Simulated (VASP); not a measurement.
# GdH3O3 (P6_3/m) in VASP: single point with PBE

Aim: the single point of GdH3O3 with PBE.

Program: VASP 6.6.1. These are calculated values, not measurements. Logs are shortened: lines on timing, memory, paths and dates and some standing lists are left out, and cuts for length are marked.

### 1 The cell of the first run

It takes space group P6_3/m (No. 176, hexagonal). Conventional cell: a = 6.413 Å, b = 6.413 Å, c = 3.626 Å, α = 90.00°, β = 90.00°, γ = 120.00°. Gd (site symmetry -6) has 9 O at 2.47 to 2.50 Å and 12 H at 2.82 to 3.23 Å within 3.3 Å. Within 1.3 Å of H (site symmetry m) lie 1 O at 0.97 Å. O (site symmetry m) has 1 H at 0.97 Å within 1.3 Å.

### 2 Single point, PBE, collinear spin, ferromagnetic start

Contents of INCAR:

```
SYSTEM = GdH3O3
PREC = Accurate ; ENCUT = 520
EDIFF = 1E-6 ; ISMEAR = 0
SIGMA = 0.1 ; LREAL = .FALSE.
LASPH = .TRUE. ; NELM = 150
ALGO = Normal ; ISIF = 2
LWAVE = .FALSE. ; LCHARG = .FALSE.
ISPIN = 2 ; MAGMOM = -7.55 -7.55 0 0 0 0 0 0 0 0 0 0 0 0
LORBIT = 11 ; LMAXMIX = 6
GGA = PE ; NBANDS = 56
```

Contents of KPOINTS:

```
Automatic mesh
0
G
  3 3 6
  0 0 0
```

Contents of POSCAR:

```
GdH3O3
1.0
    6.4130007101      0.0000000000      0.0000000000
   -3.2065003551      5.5538215295      0.0000000000
    0.0000000000      0.0000000000      3.6255279745
Gd H O
2 6 6
Direct
    0.3333333333      0.6666666667      0.2500000000
    0.6666666667      0.3333333333      0.7500000000
    0.8587491321      0.1375405141      0.2500000000
    0.7212086180      0.8587491321      0.7500000000
    0.2787913820      0.1412508679      0.2500000000
    0.1412508679      0.8624594859      0.7500000000
    0.1375405141      0.2787913820      0.7500000000
    0.8624594859      0.7212086180      0.2500000000
    0.6039018821      0.6877742313      0.7500000000
    0.6877742313      0.0838723492      0.2500000000
    0.3960981179      0.3122257687      0.2500000000
    0.3122257687      0.9161276508      0.7500000000
    0.0838723492      0.3960981179      0.7500000000
    0.9161276508      0.6039018821      0.2500000000
```

Potentials or basis: VASP PAW PBE potentials, release 64 (Gd, H, O).

Run with:

```bash
cat potpaw_PBE.64/Gd/POTCAR potpaw_PBE.64/H/POTCAR potpaw_PBE.64/O/POTCAR > POTCAR
mpirun -np 1 vasp_std > vasp.out
```

OUTCAR:

```text
SYSTEM = GdH3O3
   PREC = Accurate
   ENCUT = 520
   EDIFF = 1E-6
   ISMEAR = 0
   LREAL = .FALSE.
   LASPH = .TRUE.
   NELM = 150
   ISIF = 2
   ISPIN = 2
   LORBIT = 11
   GGA = PE

 ion  position               nearest neighbor table
   1  0.333  0.667  0.250-  12 2.47  12 2.47  13 2.47  13 2.47   9 2.47   9 2.47  14 2.50  10 2.50
                            11 2.50
   2  0.667  0.333  0.750-  10 2.47  10 2.47  14 2.47  14 2.47  11 2.47  11 2.47  13 2.50  12 2.50
                             9 2.50
   3  0.859  0.138  0.250-  10 0.97
   4  0.721  0.859  0.750-   9 0.97
   5  0.279  0.141  0.250-  11 0.97
   6  0.141  0.862  0.750-  12 0.97
   7  0.138  0.279  0.750-  13 0.97
   8  0.862  0.721  0.250-  14 0.97
   9  0.604  0.688  0.750-   4 0.97   1 2.47   1 2.47   2 2.50
  10  0.688  0.084  0.250-   3 0.97   2 2.47   2 2.47   1 2.50
  11  0.396  0.312  0.250-   5 0.97   2 2.47   2 2.47   1 2.50
  12  0.312  0.916  0.750-   6 0.97   1 2.47   1 2.47   2 2.50
  13  0.084  0.396  0.750-   7 0.97   1 2.47   1 2.47   2 2.50
  14  0.916  0.604  0.250-   8 0.97   2 2.47   2 2.47   1 2.50

  LATTYP: Found a hexagonal cell.
 ALAT       =     6.4130007101
 C/A-ratio  =     0.5653403357

  Lattice vectors:

 A1 = (   6.4130007101,   0.0000000000,   0.0000000000)
 A2 = (  -3.2065003551,   5.5538215295,   0.0000000000)
 A3 = (   0.0000000000,   0.0000000000,   3.6255279745)

Analysis of symmetry for initial positions (statically):
=====================================================================
 Subroutine PRICEL returns:
 Original cell was already a primitive cell.

 Routine SETGRP: Setting up the symmetry group for a
 hexagonal supercell.

 Subroutine GETGRP returns: Found 12 space group operations
 (whereof  6 operations were pure point group operations)
 out of a pool of 24 trial point group operations.

The static configuration has the point symmetry S_6 .
 The point group associated with its full space group is C_6h.

Analysis of symmetry for dynamics (positions and initial velocities):
=====================================================================
 Subroutine PRICEL returns:
 Original cell was already a primitive cell.

 Routine SETGRP: Setting up the symmetry group for a
 hexagonal supercell.

 Subroutine GETGRP returns: Found 12 space group operations
 (whereof  6 operations were pure point group operations)
 out of a pool of 24 trial point group operations.

The dynamic configuration has the point symmetry S_6 .
 The point group associated with its full space group is C_6h.

Analysis of structural, dynamic, and magnetic symmetry:
=====================================================================
 Subroutine PRICEL returns:
 Original cell was already a primitive cell.

 Routine SETGRP: Setting up the symmetry group for a
 hexagonal supercell.

 Subroutine GETGRP returns: Found 12 space group operations
 (whereof  6 operations were pure point group operations)
 out of a pool of 24 trial point group operations.

The overall configuration has the point symmetry S_6 .
 The point group associated with its full space group is C_6h.

 Subroutine INISYM returns: Found 12 space group operations
 (whereof  6 operations are pure point group operations),
 and found     1 'primitive' translations

----------------------------------------------------------------------------------------

                                     Primitive cell

  volume of cell :     129.1292

  direct lattice vectors                    reciprocal lattice vectors
     6.413000710  0.000000000  0.000000000     0.155933243  0.090028100  0.000000000
    -3.206500355  5.553821530  0.000000000     0.000000000  0.180056200  0.000000000
     0.000000000  0.000000000  3.625527975     0.000000000  0.000000000  0.275821896

  length of vectors
     6.413000710  6.413000710  3.625527975     0.180056200  0.180056200  0.275821896

  position of ions in fractional coordinates (direct lattice)
     0.333333333  0.666666667  0.250000000
     0.666666667  0.333333333  0.750000000
     0.858749132  0.137540514  0.250000000
     0.721208618  0.858749132  0.750000000
     0.278791382  0.141250868  0.250000000
     0.141250868  0.862459486  0.750000000
     0.137540514  0.278791382  0.750000000
[... 61 lines left out ...]
  0.333333  0.333333  0.333333      4.000000
  0.000000  0.000000  0.500000      1.000000
  0.333333 -0.000000  0.500000      6.000000
  0.333333  0.333333  0.500000      2.000000
   k-points           NKPTS =     12   k-points in BZ     NKDIM =     12   number of bands    NBANDS=     56
   number of dos      NEDOS =    301   number of ions     NIONS =     14
   total plane-waves  NPLWV =  64512
   dimension x,y,z NGX =    48 NGY =   48 NGZ =   28
   dimension x,y,z NGXF=    96 NGYF=   96 NGZF=   56
   ions per type =               2   6   6
   NGX,Y,Z   is equivalent  to a cutoff of  12.44, 12.44, 12.84 a.u.
   NGXF,Y,Z  is equivalent  to a cutoff of  24.89, 24.89, 25.68 a.u.
 SYSTEM =  GdH3O3
   PREC   = accura    normal or accurate (medium, high low for compatibility)
   ISTART =      0    job   : 0-new  1-cont  2-samecut
   ICHARG =      2    charge: 1-file 2-atom 10-const
   ISPIN  =      2    spin polarized calculation?
   LNONCOLLINEAR =      F non collinear calculations
   LSORBIT =      F    spin-orbit coupling
   LASPH  =      T    aspherical Exc in radial PAW
   ENCUT  =  520.0 eV  38.22 Ry    6.18 a.u.  11.92 11.92  6.74*2*pi/ulx,y,z
   NELM   =    150;   NELMIN=  2; NELMDL= -5     # of ELM steps
   EDIFF  = 0.1E-05   stopping-criterion for ELM
   LREAL  =      F    real-space projection
   EDIFFG = 0.1E-04   stopping-criterion for IOM
   NSW    =      0    number of steps for IOM
   IBRION =     -1    ionic relax: 0-MD 1-quasi-New 2-CG
   NFREE  =      0    steps in history (QN), initial steepest desc. (CG)
   ISIF   =      2    stress and relaxation
   ISYM   =      2    0-nonsym 1-usesym 2-fastsym
   POTIM  = 0.5000    time-step for ionic-motion
   TEBEG  =    0.0;   TEEND  =   0.0 temperature during run
   PSTRESS=    0.0 pullay stress
   NELECT =      78.0000    total number of electrons
   NUPDOWN=      -1.0000    fix difference up-down
   EMIN   =  10.00;   EMAX   =-10.00  energy-range for DOS
   EFERMI =   0.00;   METHOD = LEGACY
   ISMEAR =     0;   SIGMA  =   0.10  broadening in eV -4-tet -1-fermi 0-gaus
   EFERMI_NEDOS =   21; number of points for ismear=-14 and -15
   IALGO  =     38    algorithm
   IMIX   =      4    mixing-type and parameters
     AMIX     =   0.40;   BMIX     =  1.00
     AMIX_MAG =   1.60;   BMIX_MAG =  1.00
  volume/ion in A,a.u.               =       9.22        62.24
  Fermi-wavevector in a.u.,A,eV,Ry     =   1.383879  2.615153 26.056815  1.915122
  Thomas-Fermi vector in A             =   2.508436
   LORBIT       =     11    0 simple, 1 ext, 2 COOP (PROOUT), +10 PAW based schemes
   GGA     = PE    functional components
   LHFCALC =     F    Hartree Fock is set to
   AEXX    =    0.0000 exact exchange contribution
   IVDW    =     0    specifies the selected vdW correction
   LEPSILON=     F    determine dielectric tensor
   LRPA    =     F    only Hartree local field effects (RPA)
 spin polarized calculation
 Gauss-broadening in eV      SIGMA  =   0.10
  energy-cutoff  :      520.00
  volume of cell :      129.13
 maximum number of plane-waves:      3504
 NGX is ok and might be reduce to    48
   NGX = 23   NGY = 23   NGZ = 13

 number of electron      78.0000021 magnetization     -13.9999883

 Free energy of the ion-electron system (eV)
  ---------------------------------------------------
  ext. energy  EPLUGINS =         0.00000000
  ---------------------------------------------------
  free energy    TOTEN  =      -100.32610658 eV

  energy without entropy =     -100.32610658  energy(sigma->0) =     -100.32610658

 E-fermi :   1.4005     XC(G=0): -10.1884

 val. band max:        0.8189140326   @ k =   0.0000   0.0000   0.0000
 cond. band min:       4.1101671641   @ k =   0.0000   0.0000   0.5000
 fundamental gap:      3.2912531315
 Fermi energy:         1.4005305561

 spin component 1

 k-point     1 :       0.0000    0.0000    0.0000
  band No.  band energies     occupation
      1     -38.5290      1.00000
      2     -38.5072      1.00000
      3     -18.1412      1.00000
      4     -18.1412      1.00000
      5     -17.7082      1.00000
      6     -17.7082      1.00000
[... 637 lines left out ...]
     50       8.9919      0.00000
     51       9.0338      0.00000
 Fermi energy:         1.4005305561

 spin component 2

 k-point     1 :       0.0000    0.0000    0.0000
  band No.  band energies     occupation
      1     -41.6363      1.00000
      2     -41.6215      1.00000
      3     -19.5516      1.00000
      4     -19.5516      1.00000
      5     -19.2005      1.00000
      6     -19.2005      1.00000
[... 637 lines left out ...]
     50       8.2544      0.00000
     51       8.2705      0.00000
 [bands above 51 left out]

------------------------ aborting loop because EDIFF is reached ----------------------------------------

  FORCE on cell =-STRESS in cart. coord.  units (eV):
  Direction    XX          YY          ZZ          XY          YZ          ZX
  --------------------------------------------------------------------------------------
  -------------------------------------------------------------------------------------
  Total        0.3713177      0.3713177     -0.0495159     -0.0000035     -0.0000000      0.0000000
  in kB        4.6071444      4.6071444     -0.6143708     -0.0000436     -0.0000000      0.0000000
  external PRESSURE =       2.8666393 kB  Pullay stress =       0.0000000 kB

 VOLUME and BASIS-vectors are now :
 -----------------------------------------------------------------------------
  energy-cutoff  :      520.00
  volume of cell :      129.13
      direct lattice vectors                 reciprocal lattice vectors
     6.413000710  0.000000000  0.000000000     0.155933243  0.090028100  0.000000000
    -3.206500355  5.553821530  0.000000000     0.000000000  0.180056200  0.000000000
     0.000000000  0.000000000  3.625527975     0.000000000  0.000000000  0.275821896

 POSITION                                       TOTAL-FORCE (eV/Angst)
 -----------------------------------------------------------------------------------
     -0.00000      3.70255      0.90638         0.000000     -0.000000     -0.000000
      3.20650      1.85127      2.71915         0.000000     -0.000000     -0.000000
      5.06614      0.76388      0.90638         0.114681      0.036444     -0.000000
      1.87153      4.76934      2.71915         0.025779      0.117538     -0.000000
      1.33497      0.78448      0.90638        -0.025779     -0.117538     -0.000000
     -1.85963      4.78995      2.71915        -0.114681     -0.036444      0.000000
     -0.01190      1.54836      2.71915         0.088902     -0.081094     -0.000000
      3.21840      4.00546      0.90638        -0.088902      0.081094      0.000000
      1.66747      3.81978      2.71915        -0.017596     -0.091547      0.000000
      4.14176      0.46581      0.90638        -0.088080     -0.030535     -0.000000
      1.53903      1.73405      0.90638         0.017596      0.091547     -0.000000
     -0.93526      5.08801      2.71915         0.088080      0.030535      0.000000
     -0.73222      2.19986      2.71915        -0.070484      0.061012     -0.000000
      3.93872      3.35396      0.90638         0.070484     -0.061012      0.000000
 -----------------------------------------------------------------------------------
    total drift:                               -0.000001      0.000000     -0.000000

  FREE ENERGIE OF THE ION-ELECTRON SYSTEM (eV)
  ---------------------------------------------------
  free  energy   TOTEN  =      -100.3261065826 eV

  energy  without entropy=     -100.3261065826  energy(sigma->0) =     -100.32610658

 total charge

# of ion       s       p       d       f       tot
--------------------------------------------------
    1        2.018   5.661   0.381   7.015  15.075
    2        2.018   5.661   0.381   7.015  15.075
    3        0.627   0.127   0.000   0.000   0.754
    4        0.627   0.127   0.000   0.000   0.754
    5        0.627   0.127   0.000   0.000   0.754
    6        0.627   0.127   0.000   0.000   0.754
    7        0.627   0.127   0.000   0.000   0.754
    8        0.627   0.127   0.000   0.000   0.754
    9        1.559   3.565   0.000   0.000   5.124
   10        1.559   3.565   0.000   0.000   5.124
   11        1.559   3.565   0.000   0.000   5.124
   12        1.559   3.565   0.000   0.000   5.124
   13        1.559   3.565   0.000   0.000   5.124
   14        1.559   3.565   0.000   0.000   5.124
--------------------------------------------------
tot         17.148  33.474   0.762  14.030  65.413

 magnetization (x)

# of ion       s       p       d       f       tot
--------------------------------------------------
    1        0.009   0.089  -0.035  -6.855  -6.792
    2        0.009   0.089  -0.035  -6.855  -6.792
    3       -0.000  -0.000   0.000   0.000  -0.001
    4       -0.000  -0.000   0.000   0.000  -0.001
    5       -0.000  -0.000   0.000   0.000  -0.001
    6       -0.000  -0.000   0.000   0.000  -0.001
    7       -0.000  -0.000   0.000   0.000  -0.001
    8       -0.000  -0.000   0.000   0.000  -0.001
    9        0.001   0.001   0.000   0.000   0.002
   10        0.001   0.001   0.000   0.000   0.002
   11        0.001   0.001   0.000   0.000   0.002
   12        0.001   0.001   0.000   0.000   0.002
   13        0.001   0.001   0.000   0.000   0.002
   14        0.001   0.001   0.000   0.000   0.002
--------------------------------------------------
tot          0.018   0.186  -0.070 -13.711 -13.577
```

Run time: 12 min. Hardware: 1 thread of Intel Xeon Platinum 8259CL at 2.50GHz (Skylake/Cascade Lake), shared host; peak memory 0.38 GiB.

Results:

| Property | Result |
| --- | --- |
| Free energy | -100.3261 eV |
| Pressure | 0.3 GPa |
| Largest force | 0.120 eV/Å |
| Band gap on the k mesh | 3.29 eV (least direct gap 3.32 eV) |
| Net moment | -14.00 μB per cell |
| Site moments | Gd -6.79; H -0.00; O +0.00 μB |
| Valence electrons inside the program's atomic spheres | Gd 15.07; H 0.75; O 5.12 |

Forces in eV/Å, atoms in the order of the input:
```
Gd   0.000  0.000  0.000
Gd   0.000  0.000  0.000
H    0.115  0.036  0.000
H    0.026  0.118  0.000
H   -0.026 -0.118  0.000
H   -0.115 -0.036  0.000
H    0.089 -0.081  0.000
H   -0.089  0.081  0.000
O   -0.018 -0.092  0.000
O   -0.088 -0.031  0.000
O    0.018  0.092  0.000
O    0.088  0.031  0.000
O   -0.070  0.061  0.000
O    0.070 -0.061  0.000
```

Levels at points of the mesh, in eV from the valence-band top:
Spin up:
```csv
k point,band 28,band 29,band 30,band 31,band 32,band 33,band 34,band 35,band 36,band 37
"(0.00, 0.00, 0.00)",-1.33,-1.33,-0.74,-0.74,0.00,3.32,3.36,3.40,3.41,3.41
"(0.00, 0.00, 0.50)",-1.40,-0.94,-0.94,-0.94,-0.94,3.29,3.29,3.39,3.39,3.42
```
Spin down:
```
           k point  band 43  band 44  band 45  band 46  band 47  band 48  band 49  band 50
(0.00, 0.00, 0.00)    -0.96    -0.62    -0.62    -0.01     3.64     5.32     5.86     5.86
(0.00, 0.00, 0.50)    -0.84    -0.84    -0.84    -0.84     5.94     5.94     6.79     6.79
```

Caveat: spin-orbit coupling is left out, which moves the levels of the heavy elements; an odd mesh through Γ misses points on the zone boundary, where band edges can lie; semilocal functionals describe open f shells poorly, which spoils levels, moments and volumes.
